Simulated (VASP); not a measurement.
# MoS2 in VASP: single point with PBEsol+D4

Aim: the single point of MoS2 with PBEsol+D4.

Everything below comes from runs of VASP 6.6.1. Logs are shortened: lines on timing, memory, paths and dates and some standing lists are left out, and cuts for length are marked.

## (1) The cell of the first run

The cell holds a slab with vacuum, 3 atoms: a = 3.155 Å, b = 3.155 Å, c = 24.520 Å, α = 90.00°, β = 90.00°, γ = 120.00°.

## (2) Single point, PBEsol+D4

File INCAR:

```
SYSTEM = MoS2
ALGO = Normal
DIPOL = 0.5 0.5 0.375
EDIFF = 1E-6
ENCUT = 400
GGA = PS
GGA_COMPAT = .FALSE.
IDIPOL = 3
ISIF = 2
ISMEAR = 0
IVDW = 13
LASPH = .TRUE.
LCHARG = .TRUE.
LDIPOL = .TRUE.
LELF = .TRUE.
LREAL = .FALSE.
LVACPOTAV = .TRUE.
LVHAR = .TRUE.
LWAVE = .FALSE.
NBANDS = 20
NELM = 120
NELMDL = -8
PREC = Accurate
SIGMA = 0.04
```

File KPOINTS:

```
k-points
0
G
  12 12 1
  0 0 0
```

File POSCAR:

```
MoS2
1.0
    3.1552996899      0.0000000000      0.0000000000
   -1.5776498450      2.7325696880      0.0000000000
    0.0000000000      0.0000000000     24.5200000000
S Mo
2 1
Direct
    0.6666666667      0.3333333333      0.3118335332
    0.6666666667      0.3333333333      0.4383284725
    0.3333333333      0.6666666667      0.3750478204
```

Potentials or basis: VASP PAW PBE potentials, release 64 (S, Mo_sv).

The run is started by

```console
cat potpaw_PBE.64/S/POTCAR potpaw_PBE.64/Mo_sv/POTCAR > POTCAR
mpirun -np 1 vasp_std > vasp.out
```

OUTCAR:

```text
SYSTEM = MoS2
   EDIFF = 1E-6
   ENCUT = 400
   GGA = PS
   ISIF = 2
   ISMEAR = 0
   IVDW = 13
   LASPH = .TRUE.
   LREAL = .FALSE.
   NELM = 120
   NELMDL = -8
   PREC = Accurate

 ion  position               nearest neighbor table
   1  0.667  0.333  0.312-   3 2.39   3 2.39   3 2.39
   2  0.667  0.333  0.438-   3 2.39   3 2.39   3 2.39
   3  0.333  0.667  0.375-   1 2.39   1 2.39   1 2.39   2 2.39   2 2.39   2 2.39

  LATTYP: Found a hexagonal cell.
 ALAT       =     3.1552996899
 C/A-ratio  =     7.7710526447

  Lattice vectors:

 A1 = (   3.1552996899,   0.0000000000,   0.0000000000)
 A2 = (  -1.5776498450,   2.7325696880,   0.0000000000)
 A3 = (   0.0000000000,   0.0000000000,  24.5200000000)

Analysis of symmetry for initial positions (statically):
=====================================================================
 Subroutine PRICEL returns:
 Original cell was already a primitive cell.

 Routine SETGRP: Setting up the symmetry group for a
 hexagonal supercell.

 Subroutine GETGRP returns: Found  6 space group operations
 (whereof  6 operations were pure point group operations)
 out of a pool of 24 trial point group operations.

The static configuration has the point symmetry C_3v.

Analysis of symmetry for dynamics (positions and initial velocities):
=====================================================================
 Subroutine PRICEL returns:
 Original cell was already a primitive cell.

 Routine SETGRP: Setting up the symmetry group for a
 hexagonal supercell.

 Subroutine GETGRP returns: Found  6 space group operations
 (whereof  6 operations were pure point group operations)
 out of a pool of 24 trial point group operations.

The dynamic configuration has the point symmetry C_3v.

 Subroutine INISYM returns: Found  6 space group operations
 (whereof  6 operations are pure point group operations),
 and found     1 'primitive' translations

----------------------------------------------------------------------------------------

                                     Primitive cell

  volume of cell :     211.4133

  direct lattice vectors                    reciprocal lattice vectors
     3.155299690  0.000000000  0.000000000     0.316927106  0.182977950  0.000000000
    -1.577649845  2.732569688  0.000000000     0.000000000  0.365955900  0.000000000
     0.000000000  0.000000000 24.520000000     0.000000000  0.000000000  0.040783034

  length of vectors
     3.155299690  3.155299690 24.520000000     0.365955900  0.365955900  0.040783034

[... 81 lines left out ...]
   NFREE  =      0    steps in history (QN), initial steepest desc. (CG)
   ISIF   =      2    stress and relaxation
   ISYM   =      2    0-nonsym 1-usesym 2-fastsym
   POTIM  = 0.5000    time-step for ionic-motion
   TEBEG  =    0.0;   TEEND  =   0.0 temperature during run
   PSTRESS=    0.0 pullay stress
   NELECT =      26.0000    total number of electrons
   NUPDOWN=      -1.0000    fix difference up-down
   EMIN   =  10.00;   EMAX   =-10.00  energy-range for DOS
   EFERMI =   0.00;   METHOD = LEGACY
   ISMEAR =     0;   SIGMA  =   0.04  broadening in eV -4-tet -1-fermi 0-gaus
   EFERMI_NEDOS =   21; number of points for ismear=-14 and -15
   IALGO  =     38    algorithm
   IMIX   =      4    mixing-type and parameters
     AMIX     =   0.40;   BMIX     =  1.00
     AMIX_MAG =   1.60;   BMIX_MAG =  1.00
  volume/ion in A,a.u.               =      70.47       475.56
  Fermi-wavevector in a.u.,A,eV,Ry     =   0.814120  1.538464  9.017827  0.662792
  Thomas-Fermi vector in A             =   1.923969
   LORBIT       =      0    0 simple, 1 ext, 2 COOP (PROOUT), +10 PAW based schemes
   GGA     = PS    functional components
   LHFCALC =     F    Hartree Fock is set to
   AEXX    =    0.0000 exact exchange contribution
   IVDW    =    13    specifies the selected vdW correction
   LEPSILON=     F    determine dielectric tensor
   LRPA    =     F    only Hartree local field effects (RPA)
 non-spin polarized calculation
 Gauss-broadening in eV      SIGMA  =   0.04
  energy-cutoff  :      400.00
  volume of cell :      211.41
 maximum number of plane-waves:      3862
 NGX is ok and might be reduce to    24
   NGX = 11   NGY = 11   NGZ = 79

 dipolmoment           0.000000      0.000000      0.000036 electrons x Angstroem

 number of electron      26.0000001 magnetization

 dipolmoment           0.000000      0.000000     -0.000064 electrons x Angstroem

 Free energy of the ion-electron system (eV)
  ---------------------------------------------------
  ext. energy  EPLUGINS =         0.00000000
  ---------------------------------------------------
  free energy    TOTEN  =       -23.42096476 eV

  energy without entropy =      -23.42096476  energy(sigma->0) =      -23.42096476

 E-fermi :  -2.4239     XC(G=0):  -3.1577

 val. band max:       -2.7514855763   @ k =   0.3333   0.3333   0.0000
 cond. band min:      -1.0008165605   @ k =   0.3333   0.3333   0.0000
 fundamental gap:      1.7506690159
 Fermi energy:        -2.4238692805

 k-point     1 :       0.0000    0.0000    0.0000
  band No.  band energies     occupation
      1     -63.4467      2.00000
      2     -37.6524      2.00000
      3     -37.4078      2.00000
      4     -37.4078      2.00000
      5     -16.9297      2.00000
      6     -15.5519      2.00000
[... 426 lines left out ...]
     19       4.9137      0.00000
     20       6.9270      0.00000

------------------------ aborting loop because EDIFF is reached ----------------------------------------

  DFT-D4 for vdW energy calculation

  Edisp (eV):   -0.50566

  FORCE on cell =-STRESS in cart. coord.  units (eV):
  Direction    XX          YY          ZZ          XY          YZ          ZX
  --------------------------------------------------------------------------------------
  -------------------------------------------------------------------------------------
  Total      -0.97502    -0.97502    -0.10074     0.00000     0.00000     0.00000
  in kB      -7.38909    -7.38909    -0.76347     0.00000     0.00000     0.00000
  external pressure =       -5.18 kB  Pullay stress =        0.00 kB

 VOLUME and BASIS-vectors are now :
 -----------------------------------------------------------------------------
  energy-cutoff  :      400.00
  volume of cell :      211.41
      direct lattice vectors                 reciprocal lattice vectors
     3.155299690  0.000000000  0.000000000     0.316927106  0.182977950  0.000000000
    -1.577649845  2.732569688  0.000000000     0.000000000  0.365955900  0.000000000
     0.000000000  0.000000000 24.520000000     0.000000000  0.000000000  0.040783034

 POSITION                                       TOTAL-FORCE (eV/Angst)
 -----------------------------------------------------------------------------------
      1.57765      0.91086      7.64616        -0.000000      0.000000     -0.014274
      1.57765      0.91086     10.74781        -0.000000      0.000000     -0.011271
     -0.00000      1.82171      9.19617         0.000000     -0.000000      0.025544
 -----------------------------------------------------------------------------------
    total drift:                                0.000000      0.000000     -0.000055

  FREE ENERGIE OF THE ION-ELECTRON SYSTEM (eV)
  ---------------------------------------------------
  free  energy   TOTEN  =       -23.9266248421 eV

  energy  without entropy=      -23.9266248421  energy(sigma->0) =      -23.92662484

 vacuum level on the upper side and lower side of the slab         3.216         3.218
```

It took 1.9 min on 1 thread of Intel Xeon 8481C, shared host; peak memory 0.28 GiB.

Results:

```
Free energy                : -23.9266 eV
Largest force              : 0.026 eV/Å
Band gap on the k mesh     : 1.75 eV
Dispersion energy per atom : -0.169 eV
```

Forces on the atoms (eV/Å):
```
S    0.000  0.000 -0.014
S    0.000  0.000 -0.011
Mo   0.000  0.000  0.026
```

Levels at points of the mesh, in eV from the valence-band top:
```csv
k point,band 11,band 12,band 13,band 14,band 15,band 16
"(0.00, 0.00, 0.00)",-1.49,-1.49,0.00,2.87,2.87,3.17
"(0.50, 0.00, 0.00)",-1.87,-0.92,-0.64,2.36,2.89,3.97
```

Caveat: the PAW data sets were made with another functional, which shifts forces and pressure a little.
